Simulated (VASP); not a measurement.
## BP: single point with PBE0

The system is BP.

```
CELL_PARAMETERS angstrom
0.00000 2.26900 2.30303
2.26900 0.00000 2.30303
2.26900 2.26900 0.00000
ATOMIC_POSITIONS crystal
P 0.75000 0.75000 0.75000
B 0.01102 0.01102 0.98898
```

This cell differs from its parent crystal: last atom moved by 0.05 Å along z, cell strained by +1.5% along z.

```json
{
  "Program": "VASP 6.6.1",
  "Task": "single point",
  "Functional": "PBE0",
  "Potentials or basis": "VASP PAW PBE potentials, release 64 (P, B)",
  "Cutoff": "420 eV",
  "k mesh": "6 × 6 × 6",
  "Occupations": "gaussian, width 0.03 eV",
  "Spin": "no spin polarisation"
}
```

```yaml
Pressure: -4.4 GPa
Largest_force: 1.013 eV/Å
Band_gap_on_the_k_mesh: 2.25 eV (least direct gap 4.21 eV)
```

Forces on the atoms (eV/Å):
```
P    0.000  0.000  1.013
B    0.000  0.000 -1.013
```

Stress tensor (GPa, compression positive):
```
-2.83 -2.28  0.00
-2.28 -2.83  0.00
 0.00  0.00 -7.39
```

Levels at points of the mesh, in eV from the valence-band top:
| k point | band 1 | band 2 | band 3 | band 4 | band 5 | band 6 | band 7 | band 8 | band 9 |
| --- | --- | --- | --- | --- | --- | --- | --- | --- | --- |
| (0.00, 0.00, 0.00) | -17.53 | -0.89 | -0.59 | 0.00 | 4.21 | 4.57 | 4.79 | 8.68 | 12.73 |
| (0.50, 0.00, 0.00) | -13.88 | -10.58 | -2.71 | -2.06 | 4.87 | 5.81 | 6.22 | 11.61 | 16.07 |
| (0.00, 0.00, 0.50) | -13.98 | -10.33 | -2.61 | -2.34 | 4.76 | 5.60 | 6.24 | 11.50 | 16.12 |
| (0.50, 0.50, 0.00) | -12.33 | -10.14 | -5.04 | -4.76 | 2.38 | 2.84 | 13.92 | 13.99 | 16.87 |
| (0.50, 0.00, 0.50) | -12.17 | -10.02 | -5.06 | -5.03 | 2.25 | 2.56 | 13.79 | 14.11 | 16.99 |

Wall time 3.7 min on 4 MPI ranks on Intel(R) Xeon(R) Platinum 8488C (Sapphire Rapids), with other jobs on the host, peak memory 0.14 GiB a rank.

Caveat: the cell differs from its parent crystal (last atom moved by 0.05 Å along z, cell strained by +1.5% along z); the cell stands under tension; the PAW data sets were made with another functional, which shifts forces and pressure a little. A k mesh can miss the band edges.
